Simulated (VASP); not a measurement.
# CmP (P6_3/mmc) in VASP: notebook, part 2 of 2

VASP 6.6.1. Earlier steps stand in the parts before.

## (3) Single point, PBE+U, collinear spin

This run uses another cell than the first one, of 27.03 Å³/atom.

Contents of INCAR:

```
PREC = Accurate
ENCUT = 520
EDIFF = 1E-6
ISMEAR = 0
SIGMA = 0.05
LREAL = F
LASPH = T
NELM = 150
ALGO = Normal
ISIF = 2
LWAVE = F
LCHARG = F
ISPIN = 2
MAGMOM = 7 7 0 0
LORBIT = 11
LMAXMIX = 6
LDAU = T
LDAUTYPE = 2
LDAUL = 3 -1
LDAUU = 4 0
LDAUJ = 0 0
LDAUPRINT = 1
GGA = PE
NBANDS = 35
```

Contents of KPOINTS:

```
Automatic mesh
0
Gamma
  6 6 4
```

Contents of POSCAR:

```
CmP
1.0
    4.4744753698      0.0000000000      0.0000000000
   -2.2372376848      3.8750093388      0.0000000000
    0.0000000000      0.0000000000      6.2363232288
Cm P
2 2
Direct
    0.0000000000      0.0000000000      0.0000000000
    0.0000000000      0.0000000000      0.5000000000
    0.3333333333      0.6666666667      0.2500000000
    0.6666666667      0.3333333333      0.7500000000
```

Potentials or basis: VASP PAW PBE potentials, release 64 (Cm, P).

Started as:

```
$ cat potpaw_PBE.64/Cm/POTCAR potpaw_PBE.64/P/POTCAR > POTCAR
$ mpirun -np 1 vasp_std > vasp.out
```

OUTCAR:

```text
PREC = Accurate
   ENCUT = 520
   EDIFF = 1E-6
   ISMEAR = 0
   LREAL = F
   LASPH = T
   NELM = 150
   ISIF = 2
   ISPIN = 2
   LORBIT = 11
   GGA = PE

 ion  position               nearest neighbor table
   1  0.000  0.000  0.000-   3 3.02   4 3.02   3 3.02   4 3.02   4 3.02   3 3.02   2 3.12   2 3.12

   2  0.000  0.000  0.500-   3 3.02   4 3.02   3 3.02   4 3.02   4 3.02   3 3.02   1 3.12   1 3.12

   3  0.333  0.667  0.250-   1 3.02   2 3.02   1 3.02   2 3.02   1 3.02   2 3.02
   4  0.667  0.333  0.750-   1 3.02   2 3.02   1 3.02   2 3.02   1 3.02   2 3.02

  LATTYP: Found a hexagonal cell.
 ALAT       =     4.4744753698
 C/A-ratio  =     1.3937551810

  Lattice vectors:

 A1 = (   4.4744753698,   0.0000000000,   0.0000000000)
 A2 = (  -2.2372376848,   3.8750093388,   0.0000000000)
 A3 = (   0.0000000000,   0.0000000000,   6.2363232288)

Analysis of symmetry for initial positions (statically):
=====================================================================
 Subroutine PRICEL returns:
 Original cell was already a primitive cell.

 Routine SETGRP: Setting up the symmetry group for a
 hexagonal supercell.

 Subroutine GETGRP returns: Found 24 space group operations
 (whereof 12 operations were pure point group operations)
 out of a pool of 24 trial point group operations.

The static configuration has the point symmetry D_3d.
 The point group associated with its full space group is D_6h.

Analysis of symmetry for dynamics (positions and initial velocities):
=====================================================================
 Subroutine PRICEL returns:
 Original cell was already a primitive cell.

 Routine SETGRP: Setting up the symmetry group for a
 hexagonal supercell.
[... 252 lines left out ...]
  free energy    TOTEN  =       -48.88451912 eV

  energy without entropy =      -48.88227979  energy(sigma->0) =      -48.88339946

 E-fermi :   6.4307     XC(G=0): -10.0123

 val. band max:        6.4236102326   @ k =   0.1667   0.0000   0.2500
 cond. band min:       6.4394815738   @ k =   0.1667   0.0000   0.0000
 fundamental gap:      0.0158713412
 Fermi energy:         6.4306711748

 spin component 1

 k-point     1 :       0.0000    0.0000    0.0000
  band No.  band energies     occupation
      1     -45.4024      1.00000
      2     -45.3049      1.00000
      3     -16.2605      1.00000
      4     -15.1146      1.00000
      5     -15.1146      1.00000
      6     -14.8774      1.00000
[... 787 lines left out ...]
     34       9.3779      0.00000
     35      10.6045      0.00000
 Fermi energy:         6.4306711748

 spin component 2

 k-point     1 :       0.0000    0.0000    0.0000
  band No.  band energies     occupation
      1     -41.5951      1.00000
      2     -41.4826      1.00000
      3     -13.5441      1.00000
      4     -12.3450      1.00000
      5     -12.3450      1.00000
      6     -12.0572      1.00000
[... 787 lines left out ...]
     34      11.4309      0.00000
     35      11.8891      0.00000

------------------------ aborting loop because EDIFF is reached ----------------------------------------

  FORCE on cell =-STRESS in cart. coord.  units (eV):
  Direction    XX          YY          ZZ          XY          YZ          ZX
  --------------------------------------------------------------------------------------
  -------------------------------------------------------------------------------------
  Total       -7.0543071     -7.0543071      9.3258231     -0.0000000      0.0000000      0.0000000
  in kB     -104.5253072   -104.5253072    138.1828871     -0.0000000      0.0000000      0.0000000
  external PRESSURE =     -23.6225757 kB  Pullay stress =       0.0000000 kB

 VOLUME and BASIS-vectors are now :
 -----------------------------------------------------------------------------
  energy-cutoff  :      520.00
  volume of cell :      108.13
      direct lattice vectors                 reciprocal lattice vectors
     4.474475370  0.000000000  0.000000000     0.223489888  0.129031947  0.000000000
    -2.237237685  3.875009339  0.000000000     0.000000000  0.258063894  0.000000000
     0.000000000  0.000000000  6.236323229     0.000000000  0.000000000  0.160350893

 POSITION                                       TOTAL-FORCE (eV/Angst)
 -----------------------------------------------------------------------------------
      0.00000      0.00000      0.00000         0.000000      0.000000      0.000000
      0.00000      0.00000      3.11816         0.000000      0.000000      0.000000
     -0.00000      2.58334      1.55908         0.000000     -0.000000      0.000000
      2.23724      1.29167      4.67724        -0.000000      0.000000      0.000000
 -----------------------------------------------------------------------------------
    total drift:                               -0.000000      0.000000     -0.000000

  FREE ENERGIE OF THE ION-ELECTRON SYSTEM (eV)
  ---------------------------------------------------
  free  energy   TOTEN  =       -48.8845191177 eV

  energy  without entropy=      -48.8822797932  energy(sigma->0) =      -48.88339946

 total charge

# of ion       s       p       d       f       tot
--------------------------------------------------
    1        2.181   6.251   0.721   6.982  16.135
    2        2.181   6.251   0.721   6.982  16.135
    3        1.032   1.470   0.000   0.000   2.502
    4        1.032   1.470   0.000   0.000   2.502
--------------------------------------------------
tot          6.425  15.442   1.443  13.965  37.275

 magnetization (x)

# of ion       s       p       d       f       tot
--------------------------------------------------
    1        0.040  -0.089   0.206   6.830   6.986
    2        0.040  -0.089   0.206   6.830   6.986
    3       -0.011  -0.109   0.000   0.000  -0.120
    4       -0.011  -0.109   0.000   0.000  -0.120
--------------------------------------------------
tot          0.058  -0.397   0.411  13.660  13.732
```

OSZICAR:

```text
N       E                     dE             d eps       ncg     rms          rms(c)
DAV:   1     0.406727415451E+03    0.40673E+03   -0.20266E+04  2940   0.161E+03
DAV:   2     0.439773900390E+02   -0.36275E+03   -0.33132E+03  3484   0.342E+02
DAV:   3    -0.397991917128E+02   -0.83777E+02   -0.80954E+02  3340   0.149E+02
[... 18 lines left out ...]
DAV:  22    -0.488845045052E+02   -0.15795E-04   -0.47669E-04  4877   0.134E-01    0.218E-01
DAV:  23    -0.488845171127E+02   -0.12607E-04   -0.66218E-05  4028   0.534E-02    0.556E-02
DAV:  24    -0.488845166939E+02    0.41886E-06   -0.27683E-05  4182   0.414E-02    0.909E-02
DAV:  25    -0.488845184773E+02   -0.17834E-05   -0.90857E-06  3904   0.278E-02    0.426E-02
DAV:  26    -0.488845191177E+02   -0.64038E-06   -0.13857E-06  2311   0.125E-02
   1 F= -.48884519E+02 E0= -.48883399E+02  d E =-.223932E-02  mag=    14.1407
```

Run time: 2.8 min. Hardware: 1 thread of Intel Xeon 6975P-C (Granite Rapids), shared host; peak memory 0.37 GiB.

What came out:

- Free energy: -48.8845 eV
- Pressure: -2.4 GPa
- Net moment: 14.14 μB per cell
- Site moments: Cm +6.99; P -0.12 μB
- Valence electrons inside the program's atomic spheres: Cm 16.14; P 2.50

Eigenvalues of the final occupation matrices:
| site | spin | trace | eigenvalues |
| --- | --- | --- | --- |
| site 1 f | 1 | 6.92 | 0.98 0.99 0.99 0.99 0.99 0.99 0.99 |
| site 1 f | 2 | 0.08 | 0.00 0.01 0.01 0.01 0.02 0.02 0.02 |
| site 2 f | 1 | 6.92 | 0.98 0.99 0.99 0.99 0.99 0.99 0.99 |
| site 2 f | 2 | 0.08 | 0.00 0.01 0.01 0.01 0.02 0.02 0.02 |

Caveat: the magnetic or orbital state may not be the lowest; the stress differs along the axes, from -10 to 14 GPa; spin-orbit coupling is left out, which moves the levels of the heavy elements; the U is typed as a test and isn't derived for this compound.

## (4) Single point, PBE+U, collinear spin

Contents of POSCAR:

```
CmP
1.0
    4.0578486496     -0.0000000001      0.0000000000
   -2.0289243247      3.5142000153      0.0000000000
    0.0000000000      0.0000000000      7.1093825926
Cm P
2 2
Direct
    0.0000000000      0.0000000000      0.0000000000
    0.0000000000      0.0000000000      0.5000000000
    0.3333333333      0.6666666667      0.2500000000
    0.6666666667      0.3333333333      0.7500000000
```

Contents of INCAR.step1:

```
  PREC = Accurate
  ENCUT = 520
  EDIFF = 1E-6
  ISMEAR = 0
  SIGMA = 0.05
  LREAL = False
  LASPH = True
  NELM = 150
  ALGO = Normal
  ISIF = 2
  LWAVE = False
  LCHARG = True
  ISPIN = 2
  MAGMOM = 7.52 7.52 0 0
  LMAXMIX = 6
  LDAU = True
  LDAUTYPE = 2
  LDAUL = 3 -1
  LDAUU = 4 0
  LDAUJ = 0 0
  LDAUPRINT = 1
  GGA = PE
  NBANDS = 35
```

Contents of KPOINTS.step1:

```
regular mesh
0
Gamma
  8 8 4
```

Contents of INCAR.step2:

```
  PREC = Accurate
  ENCUT = 520
  EDIFF = 1E-6
  ISMEAR = -5
  SIGMA = 0.05
  LREAL = False
  LASPH = True
  NELM = 150
  ALGO = Normal
  ISIF = 2
  LWAVE = False
  LCHARG = False
  ISPIN = 2
  MAGMOM = 7.52 7.52 0 0
  LORBIT = 11
  LMAXMIX = 6
  LDAU = True
  LDAUTYPE = 2
  LDAUL = 3 -1
  LDAUU = 4 0
  LDAUJ = 0 0
  LDAUPRINT = 1
  GGA = PE
  NBANDS = 35
  NEDOS = 1001
  ICHARG = 11
```

Contents of KPOINTS.step2:

```
regular mesh
0
Gamma
  12 12 6
```

Potentials or basis: VASP PAW PBE potentials, release 64 (Cm, P).

Started as:

```
$ cat potpaw_PBE.64/Cm/POTCAR potpaw_PBE.64/P/POTCAR > POTCAR
$ cp INCAR.step1 INCAR
$ cp KPOINTS.step1 KPOINTS
$ mpirun -np 1 vasp_std > vasp.out
$ cp INCAR.step2 INCAR
$ cp KPOINTS.step2 KPOINTS
$ mpirun -np 1 vasp_std > vasp.out
```

OUTCAR:

```text
PREC = Accurate
   ENCUT = 520
   EDIFF = 1E-6
   ISMEAR = -5
   LREAL = False
   LASPH = True
   NELM = 150
   ISIF = 2
   ISPIN = 2
   LORBIT = 11
   GGA = PE
   ICHARG = 11

 ion  position               nearest neighbor table
   1  0.000  0.000  0.000-   3 2.94   4 2.94   3 2.94   4 2.94   4 2.94   3 2.94   2 3.55   2 3.55

   2  0.000  0.000  0.500-   3 2.94   4 2.94   3 2.94   4 2.94   4 2.94   3 2.94   1 3.55   1 3.55

   3  0.333  0.667  0.250-   1 2.94   2 2.94   1 2.94   2 2.94   1 2.94   2 2.94
   4  0.667  0.333  0.750-   1 2.94   2 2.94   1 2.94   2 2.94   1 2.94   2 2.94

  LATTYP: Found a hexagonal cell.
 ALAT       =     4.0578486496
 C/A-ratio  =     1.7520078264

  Lattice vectors:

 A1 = (   4.0578486496,  -0.0000000001,   0.0000000000)
 A2 = (  -2.0289243247,   3.5142000153,   0.0000000000)
 A3 = (   0.0000000000,   0.0000000000,   7.1093825926)

Analysis of symmetry for initial positions (statically):
[... 2115 lines left out ...]
     34      12.0983      0.00000
     35      13.0432      0.00000

 [... further k-points ...]
[... 5 lines left out ...]
  --------------------------------------------------------------------------------------
  -------------------------------------------------------------------------------------
  Total       -0.0399848     -0.0399848     -0.2226296     -0.0000000      0.0000000      0.0000000
  in kB       -0.6319038     -0.6319038     -3.5183522     -0.0000000      0.0000000      0.0000000
  external PRESSURE =      -1.5940533 kB  Pullay stress =       0.0000000 kB

 VOLUME and BASIS-vectors are now :
 -----------------------------------------------------------------------------
  energy-cutoff  :      520.00
  volume of cell :      101.38
      direct lattice vectors                 reciprocal lattice vectors
     4.057848650 -0.000000000  0.000000000     0.246436003  0.142279892  0.000000000
    -2.028924325  3.514200015  0.000000000     0.000000000  0.284559785  0.000000000
     0.000000000  0.000000000  7.109382593     0.000000000  0.000000000  0.140659190

 POSITION                                       TOTAL-FORCE (eV/Angst)
 -----------------------------------------------------------------------------------
      0.00000      0.00000      0.00000         0.000000      0.000000      0.000000
      0.00000      0.00000      3.55469         0.000000      0.000000      0.000000
     -0.00000      2.34280      1.77735        -0.000000     -0.000000     -0.000000
      2.02892      1.17140      5.33204         0.000000      0.000000      0.000000
 -----------------------------------------------------------------------------------
    total drift:                                0.000000      0.000000      0.000000

  FREE ENERGIE OF THE ION-ELECTRON SYSTEM (eV)
  ---------------------------------------------------
  free  energy   TOTEN  =       -50.2481916136 eV

  energy  without entropy=      -50.2481916136  energy(sigma->0) =      -50.24819161

 total charge

# of ion       s       p       d       f       tot
--------------------------------------------------
    1        2.168   6.267   0.707   6.979  16.120
    2        2.168   6.267   0.707   6.979  16.120
    3        1.027   1.518   0.000   0.000   2.545
    4        1.027   1.518   0.000   0.000   2.545
--------------------------------------------------
tot          6.391  15.569   1.413  13.958  37.331

 magnetization (x)

# of ion       s       p       d       f       tot
--------------------------------------------------
    1        0.025  -0.095   0.160   6.828   6.919
    2        0.025  -0.095   0.160   6.828   6.919
    3       -0.013  -0.114   0.000   0.000  -0.128
    4       -0.013  -0.114   0.000   0.000  -0.128
--------------------------------------------------
tot          0.024  -0.418   0.320  13.656  13.582
```

OUTCAR.step1:

```text
PREC = Accurate
   ENCUT = 520
   EDIFF = 1E-6
   ISMEAR = 0
   LREAL = False
[... 2165 lines left out ...]
      0.00000      0.00000      0.00000        -0.000000      0.000000     -0.000000
      0.00000      0.00000      3.55469        -0.000000      0.000000     -0.000000
     -0.00000      2.34280      1.77735        -0.000000      0.000000      0.000000
      2.02892      1.17140      5.33204         0.000000     -0.000000      0.000000
 -----------------------------------------------------------------------------------
    total drift:                                0.000000      0.000000      0.000000

  FREE ENERGIE OF THE ION-ELECTRON SYSTEM (eV)
  ---------------------------------------------------
  free  energy   TOTEN  =       -50.2367695731 eV

  energy  without entropy=      -50.2353176560  energy(sigma->0) =      -50.23604361
```

OSZICAR.step1:

```text
N       E                     dE             d eps       ncg     rms          rms(c)
DAV:   1     0.406727975793E+03    0.40673E+03   -0.19966E+04  4200   0.162E+03
DAV:   2     0.434212857770E+02   -0.36331E+03   -0.33051E+03  4784   0.346E+02
DAV:   3    -0.391959912349E+02   -0.82617E+02   -0.78832E+02  4787   0.148E+02
DAV:   4    -0.461439519648E+02   -0.69480E+01   -0.68665E+01  6600   0.394E+01
DAV:   5    -0.463558558229E+02   -0.21190E+00   -0.21147E+00  6657   0.613E+00    0.446E+01
DAV:   6    -0.515504027181E+02   -0.51945E+01   -0.52076E+01  5332   0.725E+01    0.596E+01
DAV:   7    -0.517211380230E+02   -0.17074E+00   -0.54415E+00  6840   0.153E+01    0.344E+01
DAV:   8    -0.500010791805E+02    0.17201E+01   -0.68207E+00  6095   0.259E+01    0.205E+01
DAV:   9    -0.503094322208E+02   -0.30835E+00   -0.37850E+00  6555   0.110E+01    0.191E+01
DAV:  10    -0.503788737374E+02   -0.69442E-01   -0.52748E-01  6561   0.390E+00    0.155E+01
DAV:  11    -0.502405829335E+02    0.13829E+00   -0.38678E-01  6166   0.362E+00    0.318E+00
DAV:  12    -0.502372899702E+02    0.32930E-02   -0.10426E-01  5862   0.191E+00    0.297E+00
DAV:  13    -0.502375202751E+02   -0.23030E-03   -0.16739E-02  7165   0.828E-01    0.199E+00
DAV:  14    -0.502365892259E+02    0.93105E-03   -0.75143E-03  5854   0.614E-01    0.279E-01
DAV:  15    -0.502367647999E+02   -0.17557E-03   -0.11127E-03  6355   0.188E-01    0.362E-01
DAV:  16    -0.502367696787E+02   -0.48788E-05   -0.18378E-04  6368   0.744E-02    0.800E-02
DAV:  17    -0.502367690580E+02    0.62070E-06   -0.51338E-05  5760   0.574E-02    0.423E-02
DAV:  18    -0.502367695731E+02   -0.51505E-06   -0.40368E-06  4718   0.138E-02
   1 F= -.50236770E+02 E0= -.50236044E+02  d E =-.145192E-02  mag=    14.0006
```

Wall time 5.9 min (1 thread of Intel Xeon 6975P-C (Granite Rapids), shared host); peak memory 0.54 GiB.

What came out:

```
Net moment                                            : 14.00 μB per cell
Site moments                                          : Cm +6.92; P -0.13 μB
Valence electrons inside the program's atomic spheres : Cm 16.12; P 2.54
```

Levels at points of the mesh, in eV from the Fermi level:
Spin up:
```tsv
k point	band 27	band 28	band 29	band 30	band 31	band 32	band 33	band 34
(0.00, 0.00, 0.00)	-1.95	-0.63	0.54	0.93	0.93	1.47	1.47	1.56
(0.50, 0.00, 0.00)	-2.15	-1.56	-0.94	-0.67	0.04	1.51	3.68	4.11
(0.00, 0.00, 0.50)	-1.02	-1.02	-1.02	-1.02	2.00	2.00	2.38	2.38
(0.50, 0.00, 0.50)	-1.59	-1.59	-1.20	-1.20	0.91	0.91	3.85	3.85
```
Spin down:
```
           k point  band 12  band 13  band 14  band 15  band 16  band 17  band 18  band 19  band 20  band 21
(0.00, 0.00, 0.00)    -1.70    -1.70    -0.45    -0.17    -0.17     0.49     2.42     2.46     2.46     2.56
(0.50, 0.00, 0.00)    -2.61    -1.90    -1.59    -1.06    -0.54     0.30     2.35     2.70     2.95     2.96
(0.00, 0.00, 0.50)    -2.66    -1.09    -1.09    -1.09    -1.09     1.95     1.95     2.79     2.79     2.79
(0.50, 0.00, 0.50)    -3.16    -1.56    -1.56    -1.28    -1.28     1.60     1.60     2.72     2.72     2.98
```

Eigenvalues of the final occupation matrices:
```
    site  spin  trace                         eigenvalues
site 1 f     1   6.92  0.98 0.99 0.99 0.99 0.99 0.99 0.99
site 1 f     2   0.08  0.00 0.01 0.01 0.01 0.02 0.02 0.02
site 2 f     1   6.92  0.98 0.99 0.99 0.99 0.99 0.99 0.99
site 2 f     2   0.08  0.00 0.01 0.01 0.01 0.02 0.02 0.02
```

Caveat: the magnetic or orbital state may not be the lowest; spin-orbit coupling is left out, which moves the levels of the heavy elements; the U is typed as a test and isn't derived for this compound.

## (5) Overview

| task | cell | k mesh | cutoff (eV) | k mesh for the DOS | occupations for the DOS | gap on the mesh (eV) | pressure (GPa) | moment (μB) |
| --- | --- | --- | --- | --- | --- | --- | --- | --- |
| relaxation of shape and atoms at fixed volume | relaxed from a = 4.058, b = 4.058, c = 7.110 Å, angles 90.0, 90.0, 120.0°, 4 atoms | 8 × 8 × 4 | 600 | - | - | none | 0.0 | 14.00 |
| single point | a = 4.474, b = 4.474, c = 6.236 Å, angles 90.0, 90.0, 120.0°, 4 atoms | 6 × 6 × 4 | 520 | - | - | none | -2.4 | 14.14 |
| single point | a = 4.058, b = 4.058, c = 7.109 Å, angles 90.0, 90.0, 120.0°, 4 atoms | 8 × 8 × 4 | 520 | 12 × 12 × 6 | tetrahedron | - | - | 14.00 |

Alike in all rows: level PBE+U; potentials or basis VASP PAW PBE potentials, release 64 (Cm, P); spin collinear; Cm f U = 4.0 eV; smearing gaussian 0.05 eV.

Caveats: the magnetic or orbital state may not be the lowest; spin-orbit coupling is left out, which moves the levels of the heavy elements; the U is typed as a test and isn't derived for this compound; the stress differs along the axes, from -10 to 14 GPa (at least some runs).

Total energies depend on the potentials used, so only differences within one code and one set of settings carry meaning.

The gap in the log of VASP goes by the Fermi energy; the results here count the filled bands.